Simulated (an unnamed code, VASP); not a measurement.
## LiNbO in VASP and in the unnamed code

File INCAR:

```
  PREC = Accurate
  ENCUT = 750
  EDIFF = 1E-6
  ISMEAR = 0
  SIGMA = 0.1
  LREAL = F
  LASPH = T
  NELM = 200
  ALGO = Normal
  ISIF = 2
  LWAVE = F
  LCHARG = T
  ISPIN = 2
  MAGMOM = 0.1 0.1 0.42 0.42 0.08 0.08
  LORBIT = 11
  LMAXMIX = 4
  GGA = PE
  LELF = T
  LVHAR = T
  NBANDS = 35
  GGA_COMPAT = F
```

KPOINTS

```
regular mesh
0
Gamma
  6 6 4
```

The input POSCAR:

```
LiNbO
1.0
    3.6397910500      0.0000000000      0.0000000000
   -1.8198955200      3.1521515100      0.0000000000
    0.0000000000      0.0000000000      6.6762742500
Li Nb O
2 2 2
Direct
    0.0000000000      0.0000000000      0.5000000000
    0.0000000000      0.0000000000      0.0000000000
    0.3333333300      0.6666666700      0.7500000000
    0.6666666700      0.3333333300      0.2500000000
    0.6666666700      0.3333333300      0.7500000000
    0.3333333300      0.6666666700      0.2500000000
```

Input for the unnamed code:

```yaml
crystal:
  lattice:
    - [3.63979105, 0.0, 0.0]
    - [-1.81989552, 3.15215151, 0.0]
    - [0.0, 0.0, 6.67627425]
  atoms:
    - { symbol: Li, position: [0.0, 0.0, 0.5] }
    - { symbol: Li, position: [0.0, 0.0, 0.0] }
    - { symbol: Nb, position: [0.33333333, 0.66666667, 0.75] }
    - { symbol: Nb, position: [0.66666667, 0.33333333, 0.25] }
    - { symbol: O, position: [0.66666667, 0.33333333, 0.75] }
    - { symbol: O, position: [0.33333333, 0.66666667, 0.25] }
basis:
  ecutwfc: 420
kpoints:
  mp_grid: { grid: [6, 6, 4] }
hamiltonian:
  xc: pbe
scf:
  occupations: { method: gaussian, width: 0.1 }
  lower_state_search: "off"
output:
  forces: true
  stress: true
  eigenvalues: true
  populations: true
magnetization:
  spin_polarized: true
```

Change from the starting cell: species swapped into the LaCuSn type (P6_3/mmc, No. 194).

Alike in both runs: task single point; functional PBE; k mesh 6 × 6 × 4; occupations gaussian, width 0.1 eV; collinear spin.

|  | VASP | unnamed code |
| --- | --- | --- |
| version | VASP 6.6.1 | unnamed code |
| potentials or method | VASP PAW PBE potentials, release 64 (Li_sv, Nb_sv, O) | scalar-relativistic, plane waves, PAW |
| plane-wave cutoff (eV) | 750 | 420 |
| valence electrons in the cell | 44 | 44 |

|  | VASP | unnamed code | unnamed code less VASP |
| --- | --- | --- | --- |
| gap on the k mesh at the Fermi level (eV) | none | none | - |
| pressure (GPa) | 2.4 | 3.6 | +1.20 |
| traceless stress, the component that is largest in VASP (GPa) | 16.95 | 15.72 | -1.233 |
| net moment per atom (μB) | 0.00 | 0.33 | +0.335 |
| size of the moment on the site where the two differ most (μB) | 0.00 | 0.38 | +0.382 |

The net moments are unlike, so the other rows may belong to different states. Site moments also hang on the region over which each program counts them. A gap of «none» marks a metal or a gap that the smearing closes. The unnamed code's warnings: no starting moments.

Cost of the runs:

|  | VASP | unnamed code |
| --- | --- | --- |
| wall time | not given | 15 s |
| run on | 1 core | 1 thread |
| processor | virtual AMD Turin | Intel Xeon Platinum 8259CL (Skylake/Cascade Lake) |
| launch command | `mpirun -np 1 vasp_std > vasp.out` | `dft run input.yaml --threads 1 --pin off --max-ram 2560MiB --backend cpu --events-out ev --progress --plain --runs-dir out` |

Each time is that of a single run on a shared host, so it is rough. A time includes anything else that the run computed. The unnamed code was a development build.
